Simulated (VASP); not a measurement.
Input of a VASP 6.6.1 run:

File POSCAR:

```
YbSe2
1.0
    0.0000000000      3.3402948047      3.3402948047
    3.3402948047      0.0000000000      3.3402948047
    3.3402948047      3.3402948047      0.0000000000
Yb Se
1 2
Direct
    0.0000000000      0.0000000000      0.0000000000
    0.2500000000      0.2500000000      0.2500000000
    0.7500000000      0.7500000000      0.7500000000
```

INCAR.step1

```
SYSTEM = YbSe2
PREC = Accurate
ENCUT = 520
EDIFF = 1E-6
ISMEAR = 0
SIGMA = 0.05
LREAL = .False.
LASPH = .True.
NELM = 150
ALGO = Normal
ISIF = 2
LWAVE = .False.
LCHARG = .True.
ISPIN = 2
MAGMOM = 0.05 0 0
LMAXMIX = 6
GGA = PS
NBANDS = 29
```

Contents of KPOINTS.step1:

```
regular mesh
0
Gamma
  8 8 8
  0 0 0
```

Contents of INCAR.step2:

```
SYSTEM = YbSe2
PREC = Accurate
ENCUT = 520
EDIFF = 1E-6
ISMEAR = -5
SIGMA = 0.05
LREAL = .False.
LASPH = .True.
NELM = 150
ALGO = Normal
ISIF = 2
LWAVE = .False.
LCHARG = .False.
ISPIN = 2
MAGMOM = 0.05 0 0
LORBIT = 10
LMAXMIX = 6
GGA = PS
NEDOS = 2001
ICHARG = 11
```

File KPOINTS.step2:

```
regular mesh
0
Gamma
  12 12 12
  0 0 0
```

Potentials or basis: VASP PAW PBE potentials, release 64 (Yb, Se).

Launch:

```console
$ cat potpaw_PBE.64/Yb/POTCAR potpaw_PBE.64/Se/POTCAR > POTCAR
$ cp INCAR.step1 INCAR
$ cp KPOINTS.step1 KPOINTS
$ mpirun -np 1 vasp_std > vasp.out
$ cp INCAR.step2 INCAR
$ cp KPOINTS.step2 KPOINTS
$ mpirun -np 1 vasp_std > vasp.out
```

Q: What does it give for the net moment?

A: 0.00 μB per cell.

Run time: the VASP run behind this (3 atoms in its input) took 11 min of wall time on one MPI rank of Intel Xeon Platinum 8259CL (Skylake/Cascade Lake). The host was shared with other jobs.
